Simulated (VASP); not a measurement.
A run of VASP 6.6.1 is set up as follows.

The input POSCAR:

```
TeWS
1.0
    3.3448306309      0.0000000000      0.0000000000
   -1.6724153155      2.8967082977      0.0000000000
    0.0000000000      0.0000000000     30.7478601040
W S Te
1 1 1
Direct
    0.0000000000      0.0000000000      0.2984740214
    0.3333333333      0.6666666667      0.3453154305
    0.6666666667      0.3333333333      0.2343204364
```

Contents of INCAR.step1:

```
  PREC = Accurate
  ENCUT = 440
  ISMEAR = 0
  SIGMA = 0.01
  LREAL = False
  LASPH = True
  NELM = 120
  LDIPOL = True
  IDIPOL = 3
  DIPOL = 0.5 0.5 0.293
  NBANDS = 20
  GGA = PE
  ALGO = Normal
  EDIFF = 1E-5
  LWAVE = True
  LCHARG = False
  GGA_COMPAT = False
  NELMDL = -8
```

INCAR.step2

```
  PREC = Accurate
  ENCUT = 440
  EDIFF = 1E-6
  ISMEAR = 0
  SIGMA = 0.01
  LREAL = False
  LASPH = True
  NELM = 120
  ALGO = Normal
  ISIF = 2
  LWAVE = False
  LCHARG = True
  LDIPOL = True
  IDIPOL = 3
  DIPOL = 0.5 0.5 0.293
  METAGGA = R2SCAN
  LMIXTAU = True
  LELF = True
  LVHAR = True
  LVACPOTAV = True
  NBANDS = 20
  ISTART = 1
  GGA_COMPAT = False
```

The input KPOINTS:

```
Automatic mesh
0
Gamma
  6 6 1
```

Potentials or basis: VASP PAW PBE potentials, release 64 (W_sv, S, Te).

Launch:

```console
$ cat potpaw_PBE.64/W_sv/POTCAR potpaw_PBE.64/S/POTCAR potpaw_PBE.64/Te/POTCAR > POTCAR
$ cp INCAR.step1 INCAR
$ mpirun -np 1 vasp_std > vasp.out
$ cp INCAR.step2 INCAR
$ mpirun -np 1 vasp_std > vasp.out
```

Problem. Estimate the largest force.

Solution. 0.080 eV/Å.

Problem. What does it give for the band gap on the k mesh?

Solution. 0.33 eV (least direct gap 0.55 eV).

Problem. Estimate the ionisation potential of the upper face.

Solution. 5.05 eV.

Forces in eV/Å, atoms in the order of the input:
```
W    0.000  0.000  0.027
S    0.000  0.000  0.053
Te   0.000  0.000 -0.080
```

Caveat: the PAW data sets were made with another functional, which shifts forces and pressure a little; spin-orbit coupling is left out, which moves the levels of the heavy elements.

Time and hardware: the r2SCAN single point behind this (3 atoms in its input) took 4.5 min (wall time) on one MPI rank of Intel Xeon 8481C. The host was shared with other jobs.
